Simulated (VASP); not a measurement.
## Al12O: single point with PBE

Al12O, a slab with vacuum:

```
Al O
1.0
     5.71352    0.00000    0.00000
    -2.85676    4.94805    0.00000
     0.00000    0.00000   20.10138
Al O
12 1
Direct
  0.33333 0.16667 0.19899
  0.33333 0.66667 0.19899
  0.83333 0.16667 0.19899
  0.83333 0.66667 0.19899
  0.16667 0.33333 0.31345
  0.16667 0.83333 0.31345
  0.66667 0.33333 0.31345
  0.66667 0.83333 0.31345
  0.00000 0.00000 0.42790
  0.00000 0.50000 0.42790
  0.50000 0.00000 0.42790
  0.50000 0.50000 0.42790
  0.00000 0.16667 0.49607
```

```
Program             : VASP 6.6.1
Task                : single point
Functional          : PBE
Potentials or basis : VASP PAW PBE potentials, release 64 (Al, O)
Cutoff              : 520 eV
k mesh              : 6 × 6 × 1
Occupations         : gaussian, width 0.1 eV
Spin                : no spin polarisation
```

```json
{"Largest force": "2.508 eV/Å", "Band gap on the k mesh": "zero (bands 21 and 22 overlap by 0.66 eV)"}
```

Forces in eV/Å, atoms in the order of the input:
```
Al   0.014  0.011 -0.102
Al   0.029 -0.037 -0.122
Al  -0.057 -0.007 -0.045
Al   0.036  0.020 -0.154
Al   0.075  0.064  0.167
Al   0.009  0.065 -0.007
Al   0.024  0.007  0.023
Al   0.027  0.025  0.131
Al   0.812 -1.347 -0.960
Al   0.436 -0.585  0.958
Al  -0.094 -0.252  0.021
Al   0.124 -0.019  0.028
O   -1.436  2.055  0.061
```

Levels at points of the mesh, in eV from the Fermi level:
```
           k point  band 18  band 19  band 20  band 21  band 22  band 23  band 24  band 25
(0.00, 0.00, 0.00)    -2.33    -2.06    -1.72    -0.38    -0.25    -0.18     0.46     0.58
(0.50, 0.00, 0.00)    -0.75    -0.54    -0.28    -0.10    -0.01     0.95     1.15     1.48
(0.00, 0.50, 0.00)    -0.73    -0.51    -0.43    -0.19     0.07     0.98     1.16     1.50
(0.50, 0.50, 0.00)    -0.76    -0.52    -0.44    -0.25     0.11     0.94     1.24     1.59
```

Run time: 22 min on 1 thread of Intel(R) Xeon(R) 6975P-C (Granite Rapids), with other jobs on the host, peak memory 0.73 GiB.
